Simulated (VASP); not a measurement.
GaN, 2 atoms in the cell. The structure is cubic, space group F-43m (No. 216). The conventional cell has a = 4.507 Å, b = 4.507 Å, c = 4.507 Å, α = 90.00°, β = 90.00°, γ = 90.00°. Ga (site symmetry -43m) has 4 N at 1.95 Å within 2.6 Å. Within 2.6 Å of N (site symmetry -43m) lie 4 Ga at 1.95 Å. 

- Program: VASP 6.6.1
- Task: single point
- Functional: BLYP
- Potentials or basis: VASP PAW PBE potentials, release 64 (Ga_d, N_h)
- Cutoff: 1330 eV
- k mesh: 5 × 5 × 5
- Occupations: fermi-dirac, width 0.272114 eV
- Spin: no spin polarisation
- Dipole correction: no
- Further INCAR settings: ALGO = Normal; EDIFF = 1e-06; NBANDS = 16

Potentials or basis: VASP PAW PBE potentials, release 64 (Ga_d, N_h).

Launch:

```console
$ cat potpaw_PBE.64/Ga_d/POTCAR potpaw_PBE.64/N_h/POTCAR > POTCAR
$ mpirun -np 1 vasp_std > vasp.out
```

Hardware: 1 thread of Intel(R) Xeon(R) Platinum 8259CL CPU @ 2.50GHz (Skylake/Cascade Lake) (shared host).

Q: How long does it take, and how much memory?

A: Run time: 32 s on 1 thread of Intel(R) Xeon(R) Platinum 8259CL CPU @ 2.50GHz (Skylake/Cascade Lake), on a shared host, peak memory 0.24 GiB. Counts: scf iterations 13, k points 10.
